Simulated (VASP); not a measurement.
# InSbH2 in VASP: single point with PBE+D3(BJ)

Aim: the single point of InSbH2 with PBE+D3(BJ).

Program: VASP 6.6.1. These are calculated values, not measurements. Logs are shortened: lines on timing, memory, paths and dates and some standing lists are left out, and cuts for length are marked.

## (1) The cell of the first run

The cell holds a slab with vacuum, 4 atoms: a = 4.645 Å, b = 4.645 Å, c = 18.775 Å, α = 90.00°, β = 90.00°, γ = 120.00°.

## (2) Single point, PBE+D3(BJ)

The input, INCAR:

```
SYSTEM = InSbH2
  ALGO = Normal
  DIPOL = 0.5 0.5 0.282
  EDIFF = 1E-6
  ENCUT = 400
  GGA = PE
  GGA_COMPAT = .FALSE.
  IDIPOL = 3
  ISIF = 2
  ISMEAR = 0
  IVDW = 12
  LASPH = .TRUE.
  LCHARG = .TRUE.
  LDIPOL = .TRUE.
  LELF = .TRUE.
  LREAL = .FALSE.
  LVACPOTAV = .TRUE.
  LVHAR = .TRUE.
  LWAVE = .FALSE.
  NBANDS = 18
  NELM = 120
  NELMDL = -8
  PREC = Accurate
  SIGMA = 0.05
```

The input, KPOINTS:

```
k-points
0
G
  6 6 1
  0 0 0
```

The input, POSCAR:

```
InSbH2
1.0
    4.6453219063      0.0000000000      0.0000000000
   -2.3226609532      4.0229667796      0.0000000000
    0.0000000000      0.0000000000     18.7745581424
In Sb H
1 1 2
Direct
    0.3333333333      0.6666666667      0.2543100139
    0.6666666667      0.3333333333      0.2130542817
    0.3293589216      0.6646801769      0.3294116482
   -0.3293589216      0.3353198231      0.3294116482
```

Potentials or basis: VASP PAW PBE potentials, release 64 (In_d, Sb, H).

Run with:

```bash
$ cat potpaw_PBE.64/In_d/POTCAR potpaw_PBE.64/Sb/POTCAR potpaw_PBE.64/H/POTCAR > POTCAR
$ mpirun -np 1 vasp_std > vasp.out
```

OUTCAR:

```text
SYSTEM = InSbH2
   EDIFF = 1E-6
   ENCUT = 400
   GGA = PE
   ISIF = 2
   ISMEAR = 0
   IVDW = 12
   LASPH = .TRUE.
   LREAL = .FALSE.
   NELM = 120
   NELMDL = -8
   PREC = Accurate
 IVDW          = 12

 ion  position               nearest neighbor table
   1  0.333  0.667  0.254-   3 1.41   2 2.79   2 2.79   2 2.79
   2  0.667  0.333  0.213-   4 2.18   1 2.79   1 2.79   1 2.79
   3  0.329  0.665  0.329-   1 1.41
   4  0.671  0.335  0.329-   2 2.18

  LATTYP: Found a hexagonal cell.
 ALAT       =     4.6453219063
 C/A-ratio  =     4.0416054089

  Lattice vectors:

 A1 = (   4.6453219063,   0.0000000000,   0.0000000000)
 A2 = (  -2.3226609532,   4.0229667796,   0.0000000000)
 A3 = (   0.0000000000,   0.0000000000,  18.7745581424)

Analysis of symmetry for initial positions (statically):
=====================================================================
 Subroutine PRICEL returns:
 Original cell was already a primitive cell.

 Routine SETGRP: Setting up the symmetry group for a
 hexagonal supercell.

 Subroutine GETGRP returns: Found  2 space group operations
 (whereof  2 operations were pure point group operations)
 out of a pool of 24 trial point group operations.

The static configuration has the point symmetry C_1h.

Analysis of symmetry for dynamics (positions and initial velocities):
=====================================================================
 Subroutine PRICEL returns:
 Original cell was already a primitive cell.

 Routine SETGRP: Setting up the symmetry group for a
 hexagonal supercell.

 Subroutine GETGRP returns: Found  2 space group operations
 (whereof  2 operations were pure point group operations)
 out of a pool of 24 trial point group operations.

The dynamic configuration has the point symmetry C_1h.

 Subroutine INISYM returns: Found  2 space group operations
 (whereof  2 operations are pure point group operations),
 and found     1 'primitive' translations

----------------------------------------------------------------------------------------

                                     Primitive cell

  volume of cell :     350.8585

  direct lattice vectors                    reciprocal lattice vectors
     4.645321906  0.000000000  0.000000000     0.215270334  0.124286385  0.000000000
    -2.322660953  4.022966780  0.000000000     0.000000000  0.248572771  0.000000000
     0.000000000  0.000000000 18.774558142     0.000000000  0.000000000  0.053263570

  length of vectors
[... 79 lines left out ...]
   NFREE  =      0    steps in history (QN), initial steepest desc. (CG)
   ISIF   =      2    stress and relaxation
   ISYM   =      2    0-nonsym 1-usesym 2-fastsym
   POTIM  = 0.5000    time-step for ionic-motion
   TEBEG  =    0.0;   TEEND  =   0.0 temperature during run
   PSTRESS=    0.0 pullay stress
   NELECT =      20.0000    total number of electrons
   NUPDOWN=      -1.0000    fix difference up-down
   EMIN   =  10.00;   EMAX   =-10.00  energy-range for DOS
   EFERMI =   0.00;   METHOD = LEGACY
   ISMEAR =     0;   SIGMA  =   0.05  broadening in eV -4-tet -1-fermi 0-gaus
   EFERMI_NEDOS =   21; number of points for ismear=-14 and -15
   IALGO  =     38    algorithm
   IMIX   =      4    mixing-type and parameters
     AMIX     =   0.40;   BMIX     =  1.00
     AMIX_MAG =   1.60;   BMIX_MAG =  1.00
  volume/ion in A,a.u.               =      87.71       591.93
  Fermi-wavevector in a.u.,A,eV,Ry     =   0.630049  1.190620  5.400988  0.396961
  Thomas-Fermi vector in A             =   1.692548
   LORBIT       =      0    0 simple, 1 ext, 2 COOP (PROOUT), +10 PAW based schemes
   GGA     = PE    functional components
   LHFCALC =     F    Hartree Fock is set to
   AEXX    =    0.0000 exact exchange contribution
   IVDW    =    12    specifies the selected vdW correction
   LEPSILON=     F    determine dielectric tensor
   LRPA    =     F    only Hartree local field effects (RPA)
 non-spin polarized calculation
 Gauss-broadening in eV      SIGMA  =   0.05
  energy-cutoff  :      400.00
  volume of cell :      350.86
 maximum number of plane-waves:      6407
   NGX = 15   NGY = 15   NGZ = 61

 number of electron      20.0000004 magnetization

 dipolmoment           0.000000      0.000000      0.121875 electrons x Angstroem

 Free energy of the ion-electron system (eV)
  ---------------------------------------------------
  ext. energy  EPLUGINS =         0.00000000
  ---------------------------------------------------
  free energy    TOTEN  =       -10.44821614 eV

  energy without entropy =      -10.44821614  energy(sigma->0) =      -10.44821614

 E-fermi :  -2.9097     XC(G=0):  -2.5072

 val. band max:       -3.1249943713   @ k =   0.0000   0.0000   0.0000
 cond. band min:      -2.0069091247   @ k =   0.0000   0.0000   0.0000
 fundamental gap:      1.1180852467
 Fermi energy:        -2.9096932156

 k-point     1 :       0.0000    0.0000    0.0000
  band No.  band energies     occupation
      1     -17.5566      2.00000
      2     -17.0297      2.00000
      3     -17.0296      2.00000
      4     -16.9166      2.00000
      5     -16.9157      2.00000
      6     -12.7521      2.00000
[... 250 lines left out ...]
      5     -16.9246      2.00000
      6     -11.3928      2.00000
[... 10 lines left out ...]
     17       4.0951      0.00000
     18       4.4536      0.00000

------------------------ aborting loop because EDIFF is reached ----------------------------------------

 Edisp (eV)   -0.40421

 E8    (eV) :    -0.1855

  FORCE on cell =-STRESS in cart. coord.  units (eV):
  Direction    XX          YY          ZZ          XY          YZ          ZX
  --------------------------------------------------------------------------------------
  -------------------------------------------------------------------------------------
  Total       2.57087     2.51043     5.41281     0.05234    -0.06087    -0.10544
  in kB      11.73977    11.46377    24.71732     0.23902    -0.27798    -0.48148
  external pressure =       15.97 kB  Pullay stress =        0.00 kB

 VOLUME and BASIS-vectors are now :
 -----------------------------------------------------------------------------
  energy-cutoff  :      400.00
  volume of cell :      350.86
      direct lattice vectors                 reciprocal lattice vectors
     4.645321906  0.000000000  0.000000000     0.215270334  0.124286385  0.000000000
    -2.322660953  4.022966780  0.000000000     0.000000000  0.248572771  0.000000000
     0.000000000  0.000000000 18.774558142     0.000000000  0.000000000  0.053263570

 POSITION                                       TOTAL-FORCE (eV/Angst)
 -----------------------------------------------------------------------------------
     -0.00000      2.68198      4.77456         0.076320      0.044063     -6.356976
      2.32266      1.34099      4.00000        -0.000979     -0.000565      1.569587
     -0.01385      2.67399      6.18456        -0.051273     -0.029603      7.105689
      2.33651      1.34898      6.18456        -0.024067     -0.013895     -2.318299
 -----------------------------------------------------------------------------------
    total drift:                                0.000073     -0.000221     -0.000698

  FREE ENERGIE OF THE ION-ELECTRON SYSTEM (eV)
  ---------------------------------------------------
  free  energy   TOTEN  =       -10.8524251679 eV

  energy  without entropy=      -10.8524251679  energy(sigma->0) =      -10.85242517

 vacuum level on the upper side and lower side of the slab         2.445         1.265
```

Run time: 70 s. Hardware: 1 thread of Intel Xeon 6975P-C (Granite Rapids), shared host; peak memory 0.34 GiB.

What came out:

```yaml
Free_energy: -10.8524 eV
Largest_force: 7.106 eV/Å
Band_gap_on_the_k_mesh: 1.12 eV, direct
Dispersion_energy_per_atom: -0.101 eV
```

Forces in eV/Å, atoms in the order of the input:
```
In   0.076  0.044 -6.357
Sb  -0.001 -0.001  1.570
H   -0.051 -0.030  7.106
H   -0.024 -0.014 -2.318
```

Levels at points of the mesh, in eV from the valence-band top:
```csv
k point,band 8,band 9,band 10,band 11,band 12,band 13
"(0.00, 0.00, 0.00)",-1.46,0.00,0.00,1.12,2.48,4.20
"(0.50, 0.00, 0.00)",-2.56,-1.45,-1.14,1.78,2.69,4.95
"(0.00, 0.50, 0.00)",-2.57,-1.43,-1.14,1.77,2.71,4.92
```

Caveat: spin-orbit coupling is left out, which moves the levels of the heavy elements.
